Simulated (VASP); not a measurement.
Write the native input for VASP 6.6.1 that does the following.

```
Task                   : electric field gradients
Functional             : r2SCAN
Potentials or basis    : VASP PAW PBE potentials, release 64 (Nb_sv, H)
Cutoff                 : 440 eV
k mesh                 : 10 × 10 × 10
Occupations            : fermi-dirac, width 0.05 eV
Spin                   : no spin polarisation
Dipole correction      : no
Further INCAR settings : ALGO = Normal; EDIFF = 1e-08; NBANDS = 14
```

Crystal: NbH2.

```
Nb H
1.0
     0.00000    2.28456    2.28456
     2.28456    0.00000    2.28456
     2.28456    2.28456    0.00000
Nb H
1 2
Cartesian
  0.1142 -0.1142 -0.1142
  1.0281 1.2565 1.2565
  3.4268 3.4268 3.4268
```

This cell differs from its parent crystal: shortest bond scaled by 0.8.

One way to write it, as run:

POSCAR

```
NbH2
1.0
    0.0000000000      2.2845582332      2.2845582332
    2.2845582332      0.0000000000      2.2845582332
    2.2845582332      2.2845582332      0.0000000000
Nb H
1 2
Direct
   -0.0750000000      0.0250000000      0.0250000000
    0.3250000000      0.2250000000      0.2250000000
    0.7500000000      0.7500000000      0.7500000000
```

INCAR.step1

```
PREC = Accurate
ENCUT = 440
ISMEAR = -1
SIGMA = 0.05
LREAL = F
LASPH = T
NELM = 120
NBANDS = 14
GGA = PE
ALGO = Normal
EDIFF = 1E-5
LWAVE = T
LCHARG = F
GGA_COMPAT = F
```

INCAR.step2

```
PREC = Accurate
ENCUT = 440
EDIFF = 1E-8
ISMEAR = -1
SIGMA = 0.05
LREAL = F
LASPH = T
NELM = 120
ALGO = Normal
ISIF = 2
LWAVE = F
LCHARG = F
METAGGA = R2SCAN
LMIXTAU = T
LEFG = T
NBANDS = 14
ISTART = 1
GGA_COMPAT = F
```

KPOINTS

```
regular mesh
0
Gamma
  10 10 10
```

Potentials or basis: VASP PAW PBE potentials, release 64 (Nb_sv, H).

Command:

```sh
$ cat potpaw_PBE.64/Nb_sv/POTCAR potpaw_PBE.64/H/POTCAR > POTCAR
$ cp INCAR.step1 INCAR
$ mpirun -np 1 vasp_std > vasp.out
$ cp INCAR.step2 INCAR
$ mpirun -np 1 vasp_std > vasp.out
```

Results of the run:

```
Pressure                                : 6.4 GPa
Largest force                           : 5.010 eV/Å
Band gap on the k mesh                  : zero (an odd number of electrons rules out a gap without spin polarisation)
Largest electric field gradient by atom : Nb -56.6; H +18.3, -4.4 V/Å²
```

Caveat: the cell differs from its parent crystal (shortest bond scaled by 0.8); the cell stands under pressure; without QUAD_EFG the Cq values of the log hold for a quadrupole moment of 1 mb, not for the nuclei; the PAW data sets were made with another functional, which shifts forces and pressure a little; an odd number of electrons without spin polarisation forces a metal; a magnetic or distorted state may lie lower.

It took 110 s on 1 thread of Intel Xeon 8481C, with other jobs on the host, peak memory 0.16 GiB.
